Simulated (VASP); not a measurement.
Write the native input for VASP 6.6.1 that does the following.

* Task: single point
* Functional: PBE
* Potentials or basis: VASP PAW PBE potentials, release 64 (K_sv, Re)
* Cutoff: 600 eV
* k mesh: 5 × 5 × 5
* Occupations: methfessel-paxton, width 0.15 eV
* Spin: no spin polarisation
* Dipole correction: no
* Further INCAR settings: ALGO = Normal; EDIFF = 1e-06; NBANDS = 25

The structure of K3Re lies in POSCAR:

```
K3Re
1.0
    0.0000000000      4.3795008166      4.3795008166
    4.3795008166      0.0000000000      4.3795008166
    4.3795008166      4.3795008166      0.0000000000
K Re
3 1
Direct
    0.7500000000      0.7500000000      0.7500000000
    0.2500000000      0.2500000000      0.2500000000
    0.5000000000      0.5000000000      0.5000000000
    0.0000000000      0.0000000000      0.0000000000
```

These files were run (other wordings do the same):

INCAR

```
  PREC = Accurate
  ENCUT = 600
  EDIFF = 1E-6
  ISMEAR = 1
  SIGMA = 0.15
  LREAL = False
  LASPH = True
  NELM = 120
  ALGO = Normal
  ISIF = 2
  LWAVE = False
  LCHARG = False
  GGA = PE
  NBANDS = 25
  GGA_COMPAT = False
```

KPOINTS

```
Automatic mesh
0
Gamma
  5 5 5
```

Potentials or basis: VASP PAW PBE potentials, release 64 (K_sv, Re).

Launch:

```console
$ cat potpaw_PBE.64/K_sv/POTCAR potpaw_PBE.64/Re/POTCAR > POTCAR
$ mpirun -np 1 vasp_std > vasp.out
```

Results of the run:

```yaml
Pressure: -1.2 GPa
Band_gap_on_the_k_mesh: zero (bands 17 and 18 overlap by 0.11 eV)
```

Caveat: spin-orbit coupling is left out, which moves the levels of the heavy elements.

Run time: 82 s on 1 thread of Intel Xeon 8481C, on a shared host, peak memory 0.35 GiB.
